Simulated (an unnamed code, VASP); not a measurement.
One calculation of W, two programs

```
CELL_PARAMETERS angstrom
-1.59000 1.59000 1.59000
1.59000 -1.59000 1.59000
1.59000 1.59000 -1.59000
ATOMIC_POSITIONS crystal
W 0.00000 0.00000 0.00000
```

Alike in both runs: task relaxation of cell and atoms; functional PBEsol; k mesh 32 × 32 × 32; occupations gaussian, width 0.3 eV; no spin polarisation.

|  | VASP | unnamed code |
| --- | --- | --- |
| version | VASP 6.6.1 | unnamed code |
| potentials or method | VASP PAW PBE potentials, release 64 (W_sv) | scalar-relativistic, plane waves, PAW |
| plane-wave cutoff (eV) | 600 | 420 |
| valence electrons in the cell | 14 | 14 |

```tsv
	VASP	unnamed code	unnamed code less VASP
gap on the k mesh at the Fermi level, each at its own relaxed structure (eV)	none	none	-
relaxed volume (Å³/atom)	15.73	15.69	-0.035
relaxed length of the cell vector where the two differ most in proportion (Å)	2.734	2.732	-0.0020
```

VASP's potentials were made for PBE, not for PBEsol. A gap of «none» marks a metal or a gap that the smearing closes.

Spin-orbit coupling is off throughout.

How long it took:

- unnamed code: 38 s of wall time on 2 threads of an Intel Xeon Platinum 8259CL (Skylake/Cascade Lake), started by `dft run input.yaml --threads 2 --pin off --max-ram 10240MiB --backend cpu --events-out ev --progress --plain --runs-dir out`.

Each run was timed once on a host shared with other jobs, which can slow it. The unnamed code's time covers its whole relaxation, of 5 steps. The unnamed code was a development build.
